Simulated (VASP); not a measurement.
# AlMoW3: single point with PBE

Crystal: AlMoW3.

```
CELL_PARAMETERS angstrom
5.21987 0.00000 0.00000
-2.60994 4.52054 0.00000
0.00000 0.00000 4.53871
ATOMIC_POSITIONS crystal
Al 0.00000 0.00000 0.50000
Mo 0.00000 0.00000 0.00000
W 0.50003 0.00000 0.50000
W 0.00000 0.50003 0.50000
W 0.49997 0.49997 0.50000
```

The cell was generated, and may not be a known phase.

```yaml
Program: VASP 6.6.1
Task: single point
Functional: PBE
Potentials_or_basis: VASP PAW PBE potentials, release 64 (Al, Mo_sv, W_sv)
Cutoff: 500 eV
k_mesh: 4 × 4 × 3
Occupations: gaussian, width 0.2 eV
Spin: no spin polarisation
```

```json
{
  "Pressure": "0.3 GPa",
  "Band gap on the k mesh": "zero (an odd number of electrons rules out a gap without spin polarisation)"
}
```

Forces on the atoms (eV/Å):
```
Al   0.000  0.000  0.000
Mo   0.000  0.000  0.000
W   -0.003  0.000  0.000
W    0.001 -0.002  0.000
W    0.001  0.002  0.000
```

Stress tensor (GPa, compression positive):
```
0.44 0.00 0.00
0.00 0.44 0.00
0.00 0.00 0.02
```

Levels at points of the mesh, in eV from the Fermi level:
```csv
k point,band 26,band 27,band 28,band 29,band 30,band 31,band 32,band 33
"(0.00, 0.00, 0.00)",-0.62,-0.30,0.06,0.06,0.94,1.56,1.56,1.84
"(0.50, 0.00, 0.00)",-1.34,-0.87,-0.83,-0.47,0.08,0.30,0.45,0.54
```

Run time: 37 s on 1 thread of Intel Xeon 8481C, with other jobs on the host, peak memory 0.24 GiB.

Caveat: the k points lie up to 0.46 Å⁻¹ apart, too coarse for converged energies and pressures of a metal; spin-orbit coupling is left out, which moves the levels of the heavy elements.
